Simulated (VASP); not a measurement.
# BeSn2S3 (Amm2) in VASP: relaxation of cell and atoms with PBE

Aim: the relaxation of cell and atoms of BeSn2S3 with PBE.

Program: VASP 6.6.1. These are calculated values, not measurements. Logs are shortened: lines on timing, memory, paths and dates and some standing lists are left out, and cuts for length are marked.

## (1) The cell of the first run

The structure is orthorhombic, space group Amm2 (No. 38). The conventional cell has a = 4.104 Å, b = 4.136 Å, c = 15.381 Å, α = 90.00°, β = 90.00°, γ = 90.00°. Within 3.8 Å of Be (site symmetry mm2) lie 8 S at 2.91 to 3.57 Å and 4 Sn at 3.12 to 3.15 Å. Sn (site symmetry mm2) has 8 S at 2.97 to 3.20 Å and 2 Be at 3.15 Å and 2 Sn at 3.61 Å within 3.9 Å. Within 3.9 Å of Sn (site symmetry mm2) lie 8 S at 2.96 to 3.19 Å and 2 Be at 3.12 Å and 2 Sn at 3.61 Å. S (site symmetry mm2) has 4 Be at 2.91 Å and 4 Sn at 3.10 to 3.16 Å and 4 S at 3.54 to 3.57 Å within 3.8 Å. Within 3.7 Å of S (site symmetry mm2) lie 4 S at 2.79 to 3.57 Å and 6 Sn at 2.96 to 3.20 Å and 2 Be at 3.54 Å. Within 3.7 Å of S (site symmetry mm2) lie 4 S at 2.79 to 3.54 Å and 6 Sn at 2.97 to 3.19 Å and 2 Be at 3.57 Å.

The cell was generated, and may not be a known phase.

## (2) Relaxation of cell and atoms, PBE

Contents of INCAR:

```
SYSTEM = BeSn2S3
ALGO = Normal
EDIFF = 1E-7
EDIFFG = -0.08
ENCUT = 600
GGA = PE
GGA_COMPAT = .False.
IBRION = 2
ISIF = 3
ISMEAR = 0
LASPH = .True.
LCHARG = .False.
LREAL = .False.
LWAVE = .False.
NELM = 120
NELMIN = 4
NSW = 36
PREC = Accurate
SIGMA = 0.15
```

Contents of KPOINTS:

```
k-points
0
Gamma
  3 3 3
  0 0 0
```

Contents of POSCAR:

```
BeSn2S3
1.0
    4.1043488800      0.0000000000      0.0000000000
    0.0000000000      2.0678911100      7.6904843800
    0.0000000000     -2.0678911100      7.6904843800
Be Sn S
1 2 3
Direct
    0.0000000000      0.7513443200      0.7513443200
    0.0000000000      0.0971984600      0.0971984600
    0.5000000000      0.9037692500      0.9037692500
    0.5000000000      0.2480465800      0.2480465800
    0.0000000000      0.4381531800      0.4381531800
    0.5000000000      0.5612709500      0.5612709500
```

Potentials or basis: VASP PAW PBE potentials, release 64 (Be, Sn_d, S).

Launch:

```sh
> cat potpaw_PBE.64/Be/POTCAR potpaw_PBE.64/Sn_d/POTCAR potpaw_PBE.64/S/POTCAR > POTCAR
> mpirun -np 1 vasp_std > vasp.out
```

OUTCAR:

```text
SYSTEM = BeSn2S3
   EDIFF = 1E-7
   EDIFFG = -0.08
   ENCUT = 600
   GGA = PE
   IBRION = 2
   ISIF = 3
   ISMEAR = 0
   LASPH = .True.
   LREAL = .False.
   NELM = 120
   NELMIN = 4
   NSW = 36
   PREC = Accurate

 ion  position               nearest neighbor table
   1  0.000  0.751  0.751-
   2  0.000  0.097  0.097-   6 2.97   6 2.97   6 2.97   6 2.97   4 3.10   4 3.10   5 3.20   5 3.20
                             3 3.61   3 3.61
   3  0.500  0.904  0.904-   5 2.96   5 2.96   5 2.96   5 2.96   4 3.16   4 3.16   6 3.19   6 3.19
                             2 3.61   2 3.61
   4  0.500  0.248  0.248-   2 3.10   2 3.10   3 3.16   3 3.16
   5  0.000  0.438  0.438-   6 2.79   6 2.79   3 2.96   3 2.96   3 2.96   3 2.96   2 3.20   2 3.20

   6  0.500  0.561  0.561-   5 2.79   5 2.79   2 2.97   2 2.97   2 2.97   2 2.97   3 3.19   3 3.19

  LATTYP: Found a base centered orthorhombic cell.
 ALAT       =     4.1357822200
 B/A-ratio  =     3.7189987146
 C/A-ratio  =     0.9923996627

  Lattice vectors:

 A1 = (   0.0000000000,   2.0678911100,  -7.6904843800)
 A2 = (   0.0000000000,   2.0678911100,   7.6904843800)
 A3 = (   4.1043488800,   0.0000000000,   0.0000000000)

Analysis of symmetry for initial positions (statically):
=====================================================================
 Subroutine PRICEL returns:
 Original cell was already a primitive cell.

 Routine SETGRP: Setting up the symmetry group for a
 base centered orthorhombic supercell.

 Subroutine GETGRP returns: Found  4 space group operations
 (whereof  4 operations were pure point group operations)
 out of a pool of  8 trial point group operations.

The static configuration has the point symmetry C_2v.

Analysis of symmetry for dynamics (positions and initial velocities):
=====================================================================
 Subroutine PRICEL returns:
 Original cell was already a primitive cell.

 Routine SETGRP: Setting up the symmetry group for a
 base centered orthorhombic supercell.

 Subroutine GETGRP returns: Found  4 space group operations
 (whereof  4 operations were pure point group operations)
 out of a pool of  8 trial point group operations.

The dynamic configuration has the point symmetry C_2v.

 Subroutine INISYM returns: Found  4 space group operations
 (whereof  4 operations are pure point group operations),
 and found     1 'primitive' translations

----------------------------------------------------------------------------------------

[... 99 lines left out ...]
   EFERMI_NEDOS =   21; number of points for ismear=-14 and -15
   IALGO  =     38    algorithm
   IMIX   =      4    mixing-type and parameters
     AMIX     =   0.40;   BMIX     =  1.00
     AMIX_MAG =   1.60;   BMIX_MAG =  1.00
  volume/ion in A,a.u.               =      21.76       146.83
  Fermi-wavevector in a.u.,A,eV,Ry     =   1.172834  2.216336 18.715366  1.375541
  Thomas-Fermi vector in A             =   2.309257
   LORBIT       =      0    0 simple, 1 ext, 2 COOP (PROOUT), +10 PAW based schemes
   GGA     = PE    functional components
   LHFCALC =     F    Hartree Fock is set to
   AEXX    =    0.0000 exact exchange contribution
   IVDW    =     0    specifies the selected vdW correction
   LEPSILON=     F    determine dielectric tensor
   LRPA    =     F    only Hartree local field effects (RPA)
 conjugate gradient relaxation of ions
 non-spin polarized calculation
 Gauss-broadening in eV      SIGMA  =   0.15
  energy-cutoff  :      600.00
  volume of cell :      130.54
 maximum number of plane-waves:      4375
 NGX is ok and might be reduce to    36
   NGX = 17   NGY = 31   NGZ = 31

--------------------------------------- Ionic step        1  -------------------------------------------

 number of electron      48.0000005 magnetization

 Free energy of the ion-electron system (eV)
  ---------------------------------------------------
  ext. energy  EPLUGINS =         0.00000000
  ---------------------------------------------------
  free energy    TOTEN  =       -21.62602376 eV

  energy without entropy =      -21.58923329  energy(sigma->0) =      -21.60762853

------------------------ aborting loop because EDIFF is reached ----------------------------------------

  FORCE on cell =-STRESS in cart. coord.  units (eV):
  Direction    XX          YY          ZZ          XY          YZ          ZX
  --------------------------------------------------------------------------------------
  -------------------------------------------------------------------------------------
  Total       -3.5485301     -7.6664553      1.2108321      0.0000000      0.0000000      0.0000000
  in kB      -43.5515330    -94.0913203     14.8606866      0.0000000      0.0000000      0.0000000
  external PRESSURE =     -40.9273889 kB  Pullay stress =       0.0000000 kB
[... 101 lines left out ...]
  FREE ENERGIE OF THE ION-ELECTRON SYSTEM (eV)
  ---------------------------------------------------
  free  energy   TOTEN  =       -22.3809859274 eV

  energy  without entropy=      -22.3330906277  energy(sigma->0) =      -22.35703828

 E-fermi :   6.7448     XC(G=0): -10.0802

 val. band max:        6.6711428216   @ k =   0.0000  -0.3333   0.3333
 cond. band min:       6.7765729978   @ k =   0.3333  -0.3333   0.3333
 fundamental gap:      0.1054301762
 Fermi energy:         6.7447547078

 k-point     1 :       0.0000    0.0000    0.0000
  band No.  band energies     occupation
      1     -15.2281      2.00000
      2     -15.1536      2.00000
      3     -15.1532      2.00000
      4     -15.1278      2.00000
      5     -15.0891      2.00000
      6     -14.8965      2.00000
[... 237 lines left out ...]
     27       8.3894      0.00000
     28       9.9736      0.00000

[... ionic steps 4 to 18 ...]

--------------------------------------- Ionic step       19  -------------------------------------------

 number of electron      47.9999983 magnetization

------------------------ aborting loop because EDIFF is reached ----------------------------------------
[... 75 lines left out ...]
--------------------------------------- Ionic step       21  -------------------------------------------

 number of electron      48.0000007 magnetization

 Free energy of the ion-electron system (eV)
  ---------------------------------------------------
  ext. energy  EPLUGINS =         0.00000000
  ---------------------------------------------------
  free energy    TOTEN  =       -23.63133403 eV

  energy without entropy =      -23.56550072  energy(sigma->0) =      -23.59841737

 E-fermi :   5.3912     XC(G=0):  -9.4337

 val. band max:        5.3833028401   @ k =   0.3333  -0.3333   0.3333
 cond. band min:       5.3980182097   @ k =   0.3333   0.3333   0.0000
 fundamental gap:      0.0147153696
 Fermi energy:         5.3912331386

 k-point     1 :       0.0000    0.0000    0.0000
  band No.  band energies     occupation
      1     -16.2084      2.00000
      2     -16.1852      2.00000
      3     -16.1477      2.00000
      4     -16.1450      2.00000
      5     -16.0952      2.00000
      6     -16.0788      2.00000
[... 270 lines left out ...]
  FREE ENERGIE OF THE ION-ELECTRON SYSTEM (eV)
  ---------------------------------------------------
  free  energy   TOTEN  =       -23.6313340282 eV

  energy  without entropy=      -23.5655007176  energy(sigma->0) =      -23.59841737

 reached required accuracy - stopping structural energy minimisation
```

CONTCAR:

```text
BeSn2S3
   1.00000000000000
     3.6030935990739303    0.0000000000000000    0.0000000000000000
     0.0000000000000000    1.7746358337628128   10.5699982928932759
     0.0000000000000000   -1.7746358337628128   10.5699982928932759
  Be              Sn              S
     1     2     3
Direct
     0.0000000000000000    0.7451634944036960    0.7451634944036960
     0.0000000000000000    0.1276004932164921    0.1276004932164921
     0.5000000000000000    0.8748949435584359    0.8748949435584359
     0.5000000000000000    0.2507470127602533    0.2507470127602533
     0.0000000000000000    0.4194374645639943    0.4194374645639943
     0.5000000000000000    0.5819393314971364    0.5819393314971364

  0.00000000E+00  0.00000000E+00  0.00000000E+00
  0.00000000E+00  0.00000000E+00  0.00000000E+00
  0.00000000E+00  0.00000000E+00  0.00000000E+00
  0.00000000E+00  0.00000000E+00  0.00000000E+00
  0.00000000E+00  0.00000000E+00  0.00000000E+00
  0.00000000E+00  0.00000000E+00  0.00000000E+00
```

It took 16 min on 1 thread of Intel Xeon Platinum 8259CL at 2.50GHz (Skylake/Cascade Lake), shared host; peak memory 0.42 GiB.

Results:

- Free energy: -23.6313 eV
- Relaxed volume: 22.53 Å³/atom
- Relaxed cell: a = 3.603 Å, b = 10.718 Å, c = 10.718 Å, α = 19.06°, β = 90.00°, γ = 90.00°
- Space group after relaxing (to 0.1 Å): Amm2 (No. 38)
- Energy gained by relaxing: 334.2 meV/atom
- Ionic steps: 21
- Pressure after relaxing: 0.2 GPa
- Largest force after relaxing: 0.067 eV/Å
- Band gap on the k mesh: zero (bands 24 and 25 overlap by 0.44 eV)

Forces in eV/Å, atoms in the order of the input:
```
Be   0.000  0.000 -0.003
Sn   0.000  0.000 -0.063
Sn   0.000  0.000 -0.022
S    0.000  0.000  0.066
S    0.000  0.000 -0.045
S    0.000  0.000  0.067
```

Stress tensor (GPa, compression positive):
```
-0.15  0.00  0.00
 0.00  0.41  0.00
 0.00  0.00  0.28
```

The path:
```tsv
step	energy change (eV)	largest force (eV/Å)	pressure (GPa)	volume (Å³)
1	0.0000	1.0402	-4.09	130.54
2	-0.5844	1.0198	-0.47	120.16
3	-0.7550	0.7280	4.09	112.52
4	-1.0849	0.5799	2.93	116.02
5	-1.3710	0.6826	2.83	121.56
6	-1.3811	0.7071	3.60	123.57
7	-1.5796	0.4267	-3.36	141.48
8	-1.5995	0.5163	-2.06	137.07
9	-1.8753	0.3784	-2.25	140.23
10	-1.9004	0.2721	-2.25	141.01
11	-1.9029	0.3798	3.51	130.19
12	-1.9752	0.3122	0.40	135.42
13	-1.9909	0.1251	0.01	136.01
14	-1.9909	0.1288	0.02	136.00
15	-1.9939	0.0820	-0.13	136.17
16	-1.9951	0.1434	-0.32	136.37
17	-1.9968	0.1396	-0.17	135.99
18	-1.9987	0.1294	0.26	134.98
19	-2.0009	0.1184	0.24	135.02
20	-2.0049	0.0835	0.20	135.13
21	-2.0053	0.0673	0.18	135.17
```

Final structure:
```
Be Sn S
1.0
     3.60309    0.00000    0.00000
     0.00000    1.77464   10.57000
     0.00000   -1.77464   10.57000
Be Sn S
1 2 3
Direct
  0.00000 0.74516 0.74516
  0.00000 0.12760 0.12760
  0.50000 0.87489 0.87489
  0.50000 0.25075 0.25075
  0.00000 0.41944 0.41944
  0.50000 0.58194 0.58194
```

Levels at points of the mesh, in eV from the Fermi level:
```csv
k point,band 21,band 22,band 23,band 24,band 25,band 26
"(0.00, 0.00, 0.00)",-2.26,-2.03,-1.77,-0.77,-0.32,2.09
```

Caveat: the k points lie up to 0.60 Å⁻¹ apart in the final cell; semilocal functionals underestimate gaps, and a narrow one can read as zero; a cell axis changed by over 15 % at a fixed basis, so the end point is rough; spin-orbit coupling is left out, which moves the levels of the heavy elements; the relaxation stopped at a loose force limit of 0.08 eV/Å, so its end isn't a converged minimum.
